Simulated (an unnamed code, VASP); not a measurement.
**Sc: VASP beside the unnamed code**

```
Sc
1.0
     3.35820    0.00000    0.00000
    -1.67910    2.90829    0.00000
     0.00000    0.00000    5.24140
Sc
2
Direct
  0.33333 0.66667 0.25000
  0.66667 0.33333 0.75000
```

Alike in both runs: task relaxation of cell and atoms; functional RPBE; k mesh 12 × 12 × 8; occupations fermi-dirac, width 0.15 eV; no spin polarisation.

|  | VASP | unnamed code |
| --- | --- | --- |
| version | VASP 6.6.1 | unnamed code |
| potentials or method | VASP PAW PBE potentials, release 64 (Sc_sv) | scalar-relativistic, plane waves, PAW |
| plane-wave cutoff (eV) | 600 | 420 |
| valence electrons in the cell | 22 | 22 |

The unnamed code gave:

* gap on the k mesh at the Fermi level, each at its own relaxed structure (eV): none
* relaxed volume (Å³/atom): 25.80
* relaxed length of the cell vector where the two differ most in proportion (Å): 5.287

Problem. What did VASP give for the same quantities?

Solution. gap on the k mesh at the Fermi level, each at its own relaxed structure (eV): none; relaxed volume (Å³/atom): 25.83; relaxed length of the cell vector where the two differ most in proportion (Å): 5.289.

VASP's potentials were made for PBE, not for RPBE. A gap of «none» marks a metal or a gap that the smearing closes.

Cost of the runs:

- unnamed code: 4.2 s of wall time on 4 threads of an Arm Neoverse V2, started by `dft run input.yaml --threads 4 --pin off --max-ram 10240MiB --backend cpu --events-out ev --progress --plain --runs-dir out`.

Each time is that of a single run on a shared host, so it is rough. The unnamed code's time covers its whole relaxation, of 4 steps. The unnamed code was a development build.
